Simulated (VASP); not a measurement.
Input of a VASP 6.6.1 run:

Contents of INCAR:

```
SYSTEM = Ta
  PREC = Accurate
  ENCUT = 520
  EDIFF = 1E-8
  ISMEAR = -1
  SIGMA = 0.03
  LREAL = .False.
  LASPH = .True.
  NELM = 60
  ALGO = Normal
  ISIF = 2
  LWAVE = .False.
  LCHARG = .False.
  GGA = PE
  LEFG = .True.
  NBANDS = 18
```

File KPOINTS:

```
regular mesh
0
Gamma
  9 9 9
  0 0 0
```

The input POSCAR:

```
Ta
1.0
    0.0000000000      3.0785347425      3.0785347425
    3.0785347425      0.0000000000      3.0785347425
    3.0785347425      3.0785347425      0.0000000000
Ta
2
Direct
    0.0000000000      0.0000000000      0.0000000000
    0.2500000000      0.2500000000      0.2500000000
```

Potentials or basis: VASP PAW PBE potentials, release 64 (Ta_pv).

The run is started by

```sh
$ cat potpaw_PBE.64/Ta_pv/POTCAR > POTCAR
$ mpirun -np 1 vasp_std > vasp.out
```

(1) What does it give for the pressure?

(2) What does it give for the band gap on the k mesh?

Results:

(1) -1.7 GPa.

(2) zero (band 11 reaches 2.23 eV, above the bottom of band 12 at 1.57 eV).

Caveat: without QUAD_EFG the Cq values of the log hold for a quadrupole moment of 1 mb, not for the nuclei; spin-orbit coupling is left out, which moves the levels of the heavy elements.

Time and hardware: the VASP run behind this (2 atoms in its input) needed 35 s (wall time) on one MPI rank of Intel Xeon 8259CL. The host was shared with other jobs, which can slow a run.
